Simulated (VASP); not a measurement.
Wanted: the native input for a VASP 6.6.1 run.

```
Task                   : single point
Functional             : r2SCAN
Potentials or basis    : VASP PAW PBE potentials, release 64 (Ti_sv)
Cutoff                 : 520 eV
k mesh                 : 26 × 26 × 26
Occupations            : gaussian, width 0.15 eV
Spin                   : no spin polarisation
Dipole correction      : no
Further INCAR settings : ALGO = Normal; EDIFF = 1e-06; NBANDS = 12
```

The system is Ti.

```
Ti
1.0
    -1.70719    1.70719    1.66654
     1.70719   -1.70719    1.66654
     1.70719    1.70719   -1.66654
Ti
1
Direct
  0.00000 0.00000 0.00000
```

This cell differs from its parent crystal: strain +0.050 along x and y, +0.025 along z.

These files were run (other wordings do the same):

POSCAR

```
Ti
1.0
   -1.7071896142      1.7071896142      1.6665422425
    1.7071896142     -1.7071896142      1.6665422425
    1.7071896142      1.7071896142     -1.6665422425
Ti
1
Direct
    0.0000000000      0.0000000000      0.0000000000
```

INCAR.step1

```
SYSTEM = Ti
  PREC = Accurate
  ENCUT = 520
  ISMEAR = 0
  SIGMA = 0.15
  LREAL = .FALSE.
  LASPH = .TRUE.
  NELM = 100
  NBANDS = 12
  GGA = PE
  ALGO = Normal
  EDIFF = 1E-4
  LWAVE = .TRUE.
  LCHARG = .FALSE.
```

INCAR.step2

```
SYSTEM = Ti
  PREC = Accurate
  ENCUT = 520
  EDIFF = 1E-6
  ISMEAR = 0
  SIGMA = 0.15
  LREAL = .FALSE.
  LASPH = .TRUE.
  NELM = 100
  ALGO = Normal
  ISIF = 2
  LWAVE = .FALSE.
  LCHARG = .TRUE.
  METAGGA = R2SCAN
  LMIXTAU = .TRUE.
  LELF = .TRUE.
  LVHAR = .TRUE.
  NBANDS = 12
  ISTART = 1
```

KPOINTS

```
Automatic mesh
0
G
  26 26 26
  0 0 0
```

Potentials or basis: VASP PAW PBE potentials, release 64 (Ti_sv).

The run is started by

```console
$ cat potpaw_PBE.64/Ti_sv/POTCAR > POTCAR
$ cp INCAR.step1 INCAR
$ mpirun -np 1 vasp_std > vasp.out
$ cp INCAR.step2 INCAR
$ mpirun -np 1 vasp_std > vasp.out
```

Results of the run:

The pressure is -10.8 GPa and the band gap on the k mesh is zero (bands 6 and 7 overlap by 1.63 eV).

Caveat: the cell differs from its parent crystal (strain +0.050 along x and y, +0.025 along z); the cell stands under tension; the PAW data sets were made with another functional, which shifts forces and pressure a little.

Wall time 9 min on 1 thread of Intel(R) Xeon(R) Platinum 8488C (Sapphire Rapids), on a shared host, peak memory 0.4 GiB.
